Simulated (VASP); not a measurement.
# Si9O17 (a cell with a defect) in VASP: relaxation of the atoms with PBE

Aim: the relaxation of the atoms of Si9O17 (a cell with a defect) with PBE.

Program: VASP 6.6.1. These are calculated values, not measurements. Logs are shortened: lines on timing, memory, paths and dates and some standing lists are left out, and cuts for length are marked.

### 1 The cell of the first run

The cell holds a defect, 26 atoms: a = 7.452 Å, b = 7.452 Å, c = 7.452 Å, α = 71.35°, β = 71.35°, γ = 71.35°.

### 2 Relaxation of the atoms, PBE (atoms taken out)

Input file INCAR:

```
SYSTEM = Si9O17
ALGO     = Normal         ! electronic algorithm
EDIFF    = 1E-7           ! SCF threshold, eV
EDIFFG   = -0.025         ! ionic threshold
ENCUT    = 520            ! plane-wave cutoff, eV
GGA      = PE             ! functional
IBRION   = 2              ! ionic algorithm
ISIF     = 2              ! what is computed and relaxed
ISMEAR   = 0              ! smearing method
KPAR     = 2            
LASPH    = .TRUE.         ! aspherical terms in the spheres
LCHARG   = .FALSE.        ! write CHGCAR
LREAL    = Auto         
LWAVE    = .FALSE.        ! write WAVECAR
NELM     = 60             ! most SCF steps
NSW      = 65             ! ionic steps
PREC     = Accurate       ! precision mode
SIGMA    = 0.01           ! smearing width, eV
```

Input file KPOINTS:

```
Automatic mesh
0
Gamma
  2 2 2
  0.5 0.5 0.5
```

Input file POSCAR:

```
Si9O17
1.0
    5.0184321386      0.0000000000     -5.5095000335
   -2.5092160693     -4.3460897192     -5.5095000335
   -2.5092160693      4.3460897192     -5.5095000335
Si O
9 17
Direct
    0.0634152490      0.0634152490      0.5398361687
    0.7300819156      0.7300819156      0.2065028354
    0.3957647201      0.4028850098      0.8850024397
    0.5078596934      0.9842806132      0.5078596934
    0.1745263601      0.6509472798      0.1745263601
    0.8411930268      0.3176139465      0.8411930268
    0.4352939391      0.9596971584      0.9463312302
    0.0953917243      0.6189708045      0.6189708045
    0.7620583909      0.2856374712      0.2856374712
    0.0112638801      0.8528935833      0.5968585748
    0.6779305468      0.5195602499      0.2635252415
    0.4857474637      0.9001527690      0.7417824722
    0.1524141304      0.5668194357      0.4084491388
    0.8190807971      0.2334861023      0.0751158055
    0.6306713611      0.3746363526      0.7890416579
    0.2973380277      0.0413030193      0.4557083246
    0.9640046944      0.7079696860      0.1223749912
    0.5928087435      0.1784034382      0.4344384467
    0.2594754102      0.8450701049      0.1011051133
    0.9261420768      0.5117367716      0.7677717800
    0.9899940022      0.1483642991      0.7339589938
    0.6566606689      0.8150309657      0.4006256605
    0.3233273356      0.4816976324      0.0672923271
    0.9561812160      0.2122162245      0.3705865213
    0.6228478827      0.8788828911      0.0372531880
    0.2895145494      0.5455495578      0.7039198546
```

Potentials or basis: VASP PAW PBE potentials, release 64 (Si, O).

Run with:

```sh
cat potpaw_PBE.64/Si/POTCAR potpaw_PBE.64/O/POTCAR > POTCAR
mpirun -np 4 vasp_std > vasp.out
```

OUTCAR:

```text
SYSTEM = Si9O17
   EDIFF = 1E-7
   EDIFFG = -0.025
   ENCUT = 520
   GGA = PE
   IBRION = 2
   ISIF = 2
   ISMEAR = 0
   LASPH = .TRUE.
   LREAL = Auto
   NELM = 60
   NSW = 65
   PREC = Accurate

 ion  position               nearest neighbor table
   1  0.063  0.063  0.540-  16 1.63  24 1.63  21 1.63  10 1.63   4 3.12   6 3.12   9 3.12   8 3.12

   2  0.730  0.730  0.207-  25 1.63  17 1.63  11 1.63  22 1.63   9 3.12   4 3.12   5 3.12   7 3.12

   3  0.396  0.403  0.885-  23 1.52  15 1.64  26 1.68   5 3.02   6 3.10   7 3.11
   4  0.508  0.984  0.508-  22 1.63  12 1.63  18 1.63  16 1.63   7 3.09   1 3.12   9 3.12   2 3.12

   5  0.175  0.651  0.175-  13 1.63  23 1.63  17 1.63  19 1.63   3 3.02   8 3.12   2 3.12
   6  0.841  0.318  0.841-  14 1.63  21 1.63  20 1.63  15 1.63   3 3.10   9 3.12   8 3.12   1 3.12

   7  0.435  0.960  0.946-  25 1.61  12 1.62  19 1.70   4 3.09   3 3.11   2 3.12
   8  0.095  0.619  0.619-  20 1.63  10 1.63  13 1.63  26 1.63   5 3.12   6 3.12   1 3.12
   9  0.762  0.286  0.286-  11 1.63  18 1.63  14 1.63  24 1.63   6 3.12   4 3.12   2 3.12   1 3.12

  10  0.011  0.853  0.597-   8 1.63   1 1.63
  11  0.678  0.520  0.264-   9 1.63   2 1.63
  12  0.486  0.900  0.742-   7 1.62   4 1.63
  13  0.152  0.567  0.408-   5 1.63   8 1.63
  14  0.819  0.233  0.075-   6 1.63   9 1.63
  15  0.631  0.375  0.789-   6 1.63   3 1.64
[... 9 lines left out ...]
  25  0.623  0.879  0.037-   7 1.61   2 1.63
  26  0.290  0.546  0.704-   8 1.63   3 1.68

  LATTYP: Found a trigonal (rhomboedric) cell.
 ALAT       =     7.4524661521
 COS(alpha) =     0.3198145365

  Lattice vectors:

 A1 = (   5.0184321386,   0.0000000000,  -5.5095000335)
 A2 = (  -2.5092160693,  -4.3460897192,  -5.5095000335)
 A3 = (  -2.5092160693,   4.3460897192,  -5.5095000335)

Analysis of symmetry for initial positions (statically):
=====================================================================
 Subroutine PRICEL returns:
 Original cell was already a primitive cell.

 Routine SETGRP: Setting up the symmetry group for a
 trigonal (rhombohedral) supercell.

 Subroutine GETGRP returns: Found  1 space group operations
 (whereof  1 operations were pure point group operations)
 out of a pool of 12 trial point group operations.

The static configuration has the point symmetry C_1 .

Analysis of symmetry for dynamics (positions and initial velocities):
=====================================================================
 Subroutine PRICEL returns:
 Original cell was already a primitive cell.

 Routine SETGRP: Setting up the symmetry group for a
 trigonal (rhombohedral) supercell.

 Subroutine GETGRP returns: Found  1 space group operations
 (whereof  1 operations were pure point group operations)
 out of a pool of 12 trial point group operations.

The dynamic configuration has the point symmetry C_1 .

 Subroutine INISYM returns: Found  1 space group operations
 (whereof  1 operations are pure point group operations),
 and found     1 'primitive' translations

----------------------------------------------------------------------------------------

                                     Primitive cell

  volume of cell :     360.4958

  direct lattice vectors                    reciprocal lattice vectors
     5.018432139  0.000000000 -5.509500034     0.132843615  0.000000000 -0.060501558
    -2.509216069 -4.346089719 -5.509500034    -0.066421807 -0.115045945 -0.060501558
    -2.509216069  4.346089719 -5.509500034    -0.066421807  0.115045945 -0.060501558

  length of vectors
     7.452466152  7.452466152  7.452466152     0.145972136  0.145972136  0.145972136

  position of ions in fractional coordinates (direct lattice)
     0.063415249  0.063415249  0.539836169
     0.730081916  0.730081916  0.206502835
     0.395764720  0.402885010  0.885002440
     0.507859693  0.984280613  0.507859693
     0.174526360  0.650947280  0.174526360
     0.841193027  0.317613947  0.841193027
[... 18 lines left out ...]
     0.622847883  0.878882891  0.037253188
     0.289514549  0.545549558  0.703919855

  ion indices of the primitive-cell ions
   primitive index   ion index
                 1           1
                 2           2
                 3           3
                 4           4
                 5           5
                 6           6
[... 18 lines left out ...]
                25          25
                26          26

----------------------------------------------------------------------------------------

 KPOINTS: Automatic mesh

Automatic generation of k-mesh.
 Grid dimensions read from file:
 generate k-points for:    2    2    2

 Generating k-lattice:

  Cartesian coordinates                     Fractional coordinates (reciprocal lattice)
     0.066421807  0.000000000 -0.030250779     0.500000000  0.000000000  0.000000000
    -0.033210904 -0.057522973 -0.030250779     0.000000000  0.500000000 -0.000000000
    -0.033210904  0.057522973 -0.030250779     0.000000000 -0.000000000  0.500000000

  Length of vectors
     0.072986068  0.072986068  0.072986068

  Shift w.r.t. Gamma in fractional coordinates (k-lattice)
     0.500000000  0.500000000  0.500000000

 Subroutine IBZKPT returns following result:
 ===========================================

 Found      4 irreducible k-points:

 Following reciprocal coordinates:
            Coordinates               Weight
  0.250000  0.250000  0.250000      2.000000
 -0.250000  0.250000  0.250000      2.000000
  0.250000 -0.250000  0.250000      2.000000
  0.250000  0.250000 -0.250000      2.000000
   k-points           NKPTS =      4   k-points in BZ     NKDIM =      4   number of bands    NBANDS=     84
   number of dos      NEDOS =    301   number of ions     NIONS =     26
   total plane-waves  NPLWV = 175616
   dimension x,y,z NGX =    56 NGY =   56 NGZ =   56
   dimension x,y,z NGXF=   112 NGYF=  112 NGZF=  112
   ions per type =               9  17
   NGX,Y,Z   is equivalent  to a cutoff of  12.49, 12.49, 12.49 a.u.
   NGXF,Y,Z  is equivalent  to a cutoff of  24.98, 24.98, 24.98 a.u.
 SYSTEM =  Si9O17
   PREC   = accura    normal or accurate (medium, high low for compatibility)
   ISTART =      0    job   : 0-new  1-cont  2-samecut
   ICHARG =      2    charge: 1-file 2-atom 10-const
   ISPIN  =      1    spin polarized calculation?
   LNONCOLLINEAR =      F non collinear calculations
   LSORBIT =      F    spin-orbit coupling
   LASPH  =      T    aspherical Exc in radial PAW
   ENCUT  =  520.0 eV  38.22 Ry    6.18 a.u.  13.86 13.86 13.86*2*pi/ulx,y,z
   NELM   =     60;   NELMIN=  2; NELMDL= -5     # of ELM steps
   EDIFF  = 0.1E-06   stopping-criterion for ELM
   LREAL  =      T    real-space projection
   EDIFFG = -.3E-01   stopping-criterion for IOM
   NSW    =     65    number of steps for IOM
   IBRION =      2    ionic relax: 0-MD 1-quasi-New 2-CG
   NFREE  =      1    steps in history (QN), initial steepest desc. (CG)
   ISIF   =      2    stress and relaxation
   ISYM   =      2    0-nonsym 1-usesym 2-fastsym
   POTIM  = 0.5000    time-step for ionic-motion
   TEBEG  =    0.0;   TEEND  =   0.0 temperature during run
   PSTRESS=    0.0 pullay stress
   NELECT =     138.0000    total number of electrons
   NUPDOWN=      -1.0000    fix difference up-down
   EMIN   =  10.00;   EMAX   =-10.00  energy-range for DOS
   EFERMI =   0.00;   METHOD = LEGACY
   ISMEAR =     0;   SIGMA  =   0.01  broadening in eV -4-tet -1-fermi 0-gaus
   EFERMI_NEDOS =   21; number of points for ismear=-14 and -15
   IALGO  =     38    algorithm
   IMIX   =      4    mixing-type and parameters
     AMIX     =   0.40;   BMIX     =  1.00
     AMIX_MAG =   1.60;   BMIX_MAG =  1.00
  volume/ion in A,a.u.               =      13.87        93.57
  Fermi-wavevector in a.u.,A,eV,Ry     =   1.188688  2.246294 19.224741  1.412979
  Thomas-Fermi vector in A             =   2.324812
   LORBIT       =      0    0 simple, 1 ext, 2 COOP (PROOUT), +10 PAW based schemes
   GGA     = PE    functional components
   LHFCALC =     F    Hartree Fock is set to
   AEXX    =    0.0000 exact exchange contribution
   IVDW    =     0    specifies the selected vdW correction
   LEPSILON=     F    determine dielectric tensor
   LRPA    =     F    only Hartree local field effects (RPA)
 conjugate gradient relaxation of ions
 non-spin polarized calculation
 Gauss-broadening in eV      SIGMA  =   0.01
  energy-cutoff  :      520.00
  volume of cell :      360.50
 maximum number of plane-waves:      9710
   NGX = 27   NGY = 27   NGZ = 27

--------------------------------------- Ionic step        1  -------------------------------------------

 number of electron     138.0000004 magnetization

 Free energy of the ion-electron system (eV)
  ---------------------------------------------------
  ext. energy  EPLUGINS =         0.00000000
  ---------------------------------------------------
  free energy    TOTEN  =      -201.92337515 eV

  energy without entropy =     -201.92337515  energy(sigma->0) =     -201.92337515

------------------------ aborting loop because EDIFF is reached ----------------------------------------

  FORCE on cell =-STRESS in cart. coord.  units (eV):
  Direction    XX          YY          ZZ          XY          YZ          ZX
  --------------------------------------------------------------------------------------
  -------------------------------------------------------------------------------------
  Total        3.3756814     -3.8304302      1.7163832     -2.2650159     -4.9567852      1.8411448
  in kB       15.0027835    -17.0238565      7.6282452    -10.0665730    -22.0297971      8.1827324
  external PRESSURE =       1.8690574 kB  Pullay stress =       0.0000000 kB
[... 161 lines left out ...]
  FREE ENERGIE OF THE ION-ELECTRON SYSTEM (eV)
  ---------------------------------------------------
  free  energy   TOTEN  =      -202.3672905298 eV

  energy  without entropy=     -202.3672905298  energy(sigma->0) =     -202.36729053

[... ionic steps 4 to 60 ...]

--------------------------------------- Ionic step       61  -------------------------------------------

 number of electron     138.0000004 magnetization

------------------------ aborting loop because EDIFF is reached ----------------------------------------
[... 115 lines left out ...]
--------------------------------------- Ionic step       63  -------------------------------------------

 number of electron     138.0000005 magnetization

 Free energy of the ion-electron system (eV)
  ---------------------------------------------------
  ext. energy  EPLUGINS =         0.00000000
  ---------------------------------------------------
  free energy    TOTEN  =      -203.20632126 eV

  energy without entropy =     -203.20632126  energy(sigma->0) =     -203.20632126

 E-fermi :   1.0214     XC(G=0):  -8.7658

 val. band max:        0.9583622003   @ k =   0.2500  -0.2500   0.2500
 cond. band min:       6.7169849843   @ k =   0.2500   0.2500   0.2500
 fundamental gap:      5.7586227840
 Fermi energy:         1.0214142608

 k-point     1 :       0.2500    0.2500    0.2500
  band No.  band energies     occupation
      1     -18.5327      2.00000
      2     -18.1186      2.00000
      3     -18.0178      2.00000
      4     -17.8851      2.00000
      5     -17.6844      2.00000
      6     -17.5725      2.00000
[... 325 lines left out ...]
     80       9.9773      0.00000
     81      10.0422      0.00000
 [bands above 81 left out]

------------------------ aborting loop because EDIFF is reached ----------------------------------------

  FORCE on cell =-STRESS in cart. coord.  units (eV):
  Direction    XX          YY          ZZ          XY          YZ          ZX
  --------------------------------------------------------------------------------------
  -------------------------------------------------------------------------------------
  Total       -0.5728891     -2.6907940     -1.9964213     -3.7464640     -1.8998843     -2.3508628
  in kB       -2.5461324    -11.9588893     -8.8728388    -16.6506794     -8.4437925    -10.4481087
  external PRESSURE =      -7.7926202 kB  Pullay stress =       0.0000000 kB
[... 41 lines left out ...]
  FREE ENERGIE OF THE ION-ELECTRON SYSTEM (eV)
  ---------------------------------------------------
  free  energy   TOTEN  =      -203.2063212599 eV

  energy  without entropy=     -203.2063212599  energy(sigma->0) =     -203.20632126

 reached required accuracy - stopping structural energy minimisation
```

Wall time 63 min (4 MPI ranks of Intel Xeon Platinum 8259CL at 2.50GHz (Skylake/Cascade Lake), shared host); peak memory 0.33 GiB.

Results:

```yaml
Free_energy: -203.2063 eV
Energy_gained_by_relaxing: 49.3 meV/atom
Ionic_steps: 63
Pressure_after_relaxing: -0.8 GPa
Largest_force_after_relaxing: 0.024 eV/Å
Band_gap_on_the_k_mesh: 5.76 eV
```

Forces in eV/Å, atoms in the order of the input:
```
Si  -0.004 -0.006  0.000
Si   0.004 -0.006  0.002
Si  -0.004  0.000 -0.005
Si  -0.009  0.004  0.006
Si   0.001 -0.005 -0.005
Si  -0.012 -0.012  0.016
Si   0.013 -0.002 -0.003
Si   0.006  0.008 -0.009
Si   0.004  0.003 -0.007
O    0.003  0.002 -0.006
O    0.006 -0.005 -0.005
O    0.001 -0.001 -0.012
O    0.005  0.001  0.008
O   -0.002 -0.006 -0.002
O   -0.005  0.018 -0.008
O    0.001 -0.003  0.005
O   -0.005  0.003 -0.004
O    0.001 -0.007  0.012
O    0.000  0.009  0.006
O    0.004  0.001  0.003
O   -0.001  0.002 -0.005
O   -0.011 -0.004  0.003
O    0.023 -0.001  0.000
O   -0.005  0.000  0.001
O   -0.004  0.004  0.002
O   -0.010  0.006  0.007
```

Stress tensor (GPa, compression positive):
```
-0.25 -1.67 -1.04
-1.67 -1.20 -0.84
-1.04 -0.84 -0.89
```

The path:
```
step  energy change (eV)  largest force (eV/Å)  pressure (GPa)
   1              0.0000                6.3410            0.19
   3             -0.4439                2.4067           -0.83
   5             -0.5704                2.0942           -2.17
   7             -0.7470                1.0813           -2.67
   9             -0.8172                0.7845           -2.88
  11             -0.8890                0.6409           -2.73
  13             -0.9484                0.4112           -2.59
  15             -1.0193                0.4472           -2.40
  17             -1.0670                0.4909           -2.27
  19             -1.1141                0.3148           -2.16
  21             -1.1493                0.3360           -2.17
  23             -1.1814                0.3143           -2.13
  25             -1.2090                0.2520           -1.98
  27             -1.2263                0.2533           -1.79
  29             -1.2405                0.1796           -1.59
  31             -1.2499                0.1518           -1.39
  33             -1.2549                0.1300           -1.32
  35             -1.2597                0.1814           -1.25
  37             -1.2685                0.1015           -1.20
  39             -1.2707                0.0932           -1.19
  41             -1.2732                0.1222           -1.14
  43             -1.2760                0.0644           -1.00
  45             -1.2771                0.0555           -0.94
  47             -1.2783                0.0670           -0.86
  49             -1.2797                0.0684           -0.80
  51             -1.2807                0.0454           -0.78
  53             -1.2814                0.0447           -0.79
  55             -1.2818                0.0353           -0.80
  57             -1.2822                0.0381           -0.79
  59             -1.2825                0.0408           -0.79
  61             -1.2828                0.0273           -0.78
  63             -1.2829                0.0236           -0.78
```

Final structure:
```
CELL_PARAMETERS angstrom
5.01843 0.00000 -5.50950
-2.50922 -4.34609 -5.50950
-2.50922 4.34609 -5.50950
ATOMIC_POSITIONS crystal
Si 0.06708 0.04917 0.54909
Si 0.73377 0.74433 0.21612
Si 0.38266 0.34345 0.90053
Si 0.50903 0.00502 0.50513
Si 0.18216 0.65895 0.16211
Si 0.83068 0.31793 0.83299
Si 0.42797 0.98832 0.95821
Si 0.09486 0.59892 0.61664
Si 0.77054 0.29485 0.27859
O 0.04005 0.82752 0.61912
O 0.69909 0.52618 0.27253
O 0.49564 0.95448 0.73656
O 0.17261 0.57597 0.39375
O 0.83979 0.26037 0.05971
O 0.61458 0.34454 0.80671
O 0.29781 0.04364 0.46106
O 0.96461 0.73316 0.12287
O 0.58434 0.20366 0.40041
O 0.27249 0.85135 0.08037
O 0.89591 0.52246 0.72312
O 0.98477 0.14217 0.73798
O 0.65917 0.82415 0.41430
O 0.30429 0.47324 0.06493
O 0.95453 0.18479 0.37895
O 0.61768 0.89529 0.05428
O 0.26490 0.46340 0.72959
```

Levels at points of the mesh, in eV from the valence-band top:
```csv
k point,band 65,band 66,band 67,band 68,band 69,band 70,band 71,band 72,band 73,band 74
"(0.25, 0.25, 0.25)",-0.78,-0.70,-0.56,-0.42,-0.03,5.76,6.34,6.69,6.74,8.09
```

Caveat: the cell differs from its parent crystal (atoms taken out).
